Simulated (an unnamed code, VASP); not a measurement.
## Two plane-wave programs on Mn2As2H

```
As Mn H
1.0
     1.99158    3.44951    0.00000
    -1.99158    3.44951    0.00000
     0.00000    0.00000    6.56382
As Mn H
2 2 1
Cartesian
  -0.0002 2.2998 1.7066
  0.0002 4.5992 4.8572
  -0.0002 2.2998 4.0696
  0.0002 4.5992 2.4943
  0.0000 0.0000 0.0000
```

Alike in both runs: task relaxation of cell and atoms; functional PBE; k mesh 5 × 5 × 3; occupations fermi-dirac, width 0.1255 eV; no spin polarisation; Hubbard terms Mn d U = 6.0 eV.

```csv
,VASP,unnamed code
version,VASP 6.6.1,unnamed code
potentials or method,"VASP PAW PBE potentials, release 64 (As, Mn_pv, H), cutoff 600 eV",PAW plane waves
valence electrons in the cell,37,61
```

The unnamed code gave:

| Item | Value |
| --- | --- |
| gap on the k mesh at the Fermi level, each at its own relaxed structure (eV) | none |
| relaxed volume (Å³/atom) | 14.86 |
| relaxed cell length with the largest relative difference (Å) | 5.552 |

Q: Estimate VASP's values.

A: gap on the k mesh at the Fermi level, each at its own relaxed structure (eV): none; relaxed volume (Å³/atom): 14.73; relaxed cell length with the largest relative difference (Å): 5.933.

The programs project onto different local orbitals, so the same U acts differently, and such runs can settle in different states. A gap of «none» marks a metal or a gap that the smearing closes. VASP's potentials hold 37 valence electrons a cell and the unnamed code's 61, so a difference there can come from the potentials and not from the codes. The unnamed code's warnings: filled band counts differ across k points, structure snapped to symmetry.

The k mesh is coarse, so the values compare programs but aren't converged. Noted on VASP's run: the volume moved by over 15 %.
